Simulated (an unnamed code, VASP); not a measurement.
**Two plane-wave programs on Ba3HfO**

The input INCAR:

```
ALGO = Normal
EDIFF = 1E-6
EDIFFG = -0.01
ENCUT = 600
GGA = PE
IBRION = 2
ISIF = 3
ISMEAR = 0
LASPH = T
LCHARG = F
LREAL = F
LWAVE = F
NELM = 80
NSW = 100
PREC = Accurate
SIGMA = 0.1
```

Contents of KPOINTS:

```
k-points
0
Gamma
  6 6 6
```

The input POSCAR:

```
Ba3HfO
1.0
    5.9734421512      0.0000000000      0.0000000000
    0.0000000000      5.9734421512      0.0000000000
    0.0000000000      0.0000000000      5.9734421512
Ba Hf O
3 1 1
Direct
    0.5000000000      0.0000000000      0.5000000000
    0.0000000000      0.5000000000      0.5000000000
    0.5000000000      0.5000000000      0.0000000000
    0.5000000000      0.5000000000      0.5000000000
    0.0000000000      0.0000000000      0.0000000000
```

Input for the unnamed code:

```yaml
crystal:
  lattice:
    - [5.9734421512, 0.0, 0.0]
    - [0.0, 5.9734421512, 0.0]
    - [0.0, 0.0, 5.9734421512]
  atoms:
    - { symbol: Ba, position: [0.5, 0.0, 0.5] }
    - { symbol: Ba, position: [0.0, 0.5, 0.5] }
    - { symbol: Ba, position: [0.5, 0.5, 0.0] }
    - { symbol: Hf, position: [0.5, 0.5, 0.5] }
    - { symbol: O, position: [0.0, 0.0, 0.0] }
basis:
  ecutwfc: 420
kpoints:
  mp_grid: { grid: [6, 6, 6] }
hamiltonian:
  xc: pbe
scf:
  occupations: { method: gaussian, width: 0.1 }
output:
  forces: true
  stress: true
  eigenvalues: true
relax:
  adjacent_minimum: "off"
  f_tol: 0.01
  max_steps: 80
  cell: { stress_tol: 0.05 }
```

Change from the starting cell: species swapped into the Sr3SnO type (Pm-3m, No. 221).

Alike in both runs: task relaxation of cell and atoms; functional PBE; k mesh 6 × 6 × 6; occupations gaussian, width 0.1 eV; no spin polarisation.

|  | VASP | unnamed code |
| --- | --- | --- |
| version | VASP 6.6.1 | unnamed code |
| potentials or method | VASP PAW PBE potentials, release 64 (Ba_sv, Hf_pv, O) | scalar-relativistic, plane waves, PAW |
| plane-wave cutoff (eV) | 600 | 420 |
| valence electrons in the cell | 46 | 62 |

VASP gave:

| Item | Value |
| --- | --- |
| gap on the k mesh at the Fermi level, each at its own relaxed structure (eV) | none |
| relaxed volume (Å³/atom) | 44.26 |
| relaxed length of the cell vector where the two differ most in proportion (Å) | 6.049 |

Q: What did the unnamed code give for the same quantities?

A: gap on the k mesh at the Fermi level, each at its own relaxed structure (eV): none; relaxed volume (Å³/atom): 42.73; relaxed length of the cell vector where the two differ most in proportion (Å): 5.978.

A gap of «none» marks a metal or a gap that the smearing closes. VASP's potentials hold 46 valence electrons a cell and the unnamed code's 62, so a difference there can come from the potentials and not from the codes.

Spin-orbit coupling is off throughout.

Cost of the runs:

|  | unnamed code | VASP |
| --- | --- | --- |
| wall time | 36 s | not given |
| run on | 1 thread | 1 core |
| processor | Arm Neoverse V1 | Intel Xeon 6975P-C (Granite Rapids) |
| launch command | `dft run input.yaml --threads 1 --pin off --max-ram 2560MiB --backend cpu --events-out ev --progress --plain --runs-dir out` | `mpirun -np 1 vasp_std > vasp.out` |

Each time is that of a single run on a shared host, so it is rough. The unnamed code's time covers its whole relaxation, of 3 steps. The unnamed code was a development build.
